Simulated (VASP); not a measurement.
Input of a VASP 6.6.1 run:

File INCAR:

```
PREC = Accurate
ENCUT = 700
EDIFF = 1E-6
ISMEAR = 0
SIGMA = 0.05
LREAL = False
LASPH = True
NELM = 200
ALGO = Normal
ISIF = 2
LWAVE = False
LCHARG = True
LMAXMIX = 4
LDAU = True
LDAUTYPE = 2
LDAUL = 2 -1
LDAUU = 3.3 0
LDAUJ = 0 0
LDAUPRINT = 1
GGA = PE
LELF = True
LVHAR = True
NBANDS = 18
GGA_COMPAT = False
```

The input KPOINTS:

```
Automatic mesh
0
Gamma
  10 10 10
```

POSCAR

```
CoO
1.0
    0.0000000000      2.1315016559      2.1315016559
    2.1315016559      0.0000000000      2.1315016559
    2.1315016559      2.1315016559      0.0000000000
Co O
1 1
Direct
    0.0000000000      0.0000000000      0.0000000000
    0.5000000000      0.5000000000      0.5000000000
```

Potentials or basis: VASP PAW PBE potentials, release 64 (Co_sv, O).

Launch:

```console
$ cat potpaw_PBE.64/Co_sv/POTCAR potpaw_PBE.64/O/POTCAR > POTCAR
$ mpirun -np 1 vasp_std > vasp.out
```

**Question.** What does it give for the pressure?

**Answer.** -19.1 GPa.

**Question.** Estimate the band gap on the k mesh.

**Answer.** Zero (an odd number of electrons rules out a gap without spin polarisation).

Eigenvalues of the final occupation matrices:
```tsv
site	spin	trace	eigenvalues
site 1 d	1	3.43	0.35 0.35 0.91 0.91 0.91
site 1 d	2	3.43	0.35 0.35 0.91 0.91 0.91
```

Caveat: the cell stands under tension; an odd number of electrons without spin polarisation forces a metal; a magnetic or distorted state may lie lower; the run has no spin polarisation; U without spin polarisation on a metal has little footing. Spin polarisation is off, so any magnetic state and its effect on volume and gap are missing.

Timing: the PBE+U single point behind this (2 atoms in its input) needed 52 s (wall time) on one MPI rank of Intel Xeon Platinum 8259CL (Skylake/Cascade Lake). The host was shared with other jobs, which can slow a run.
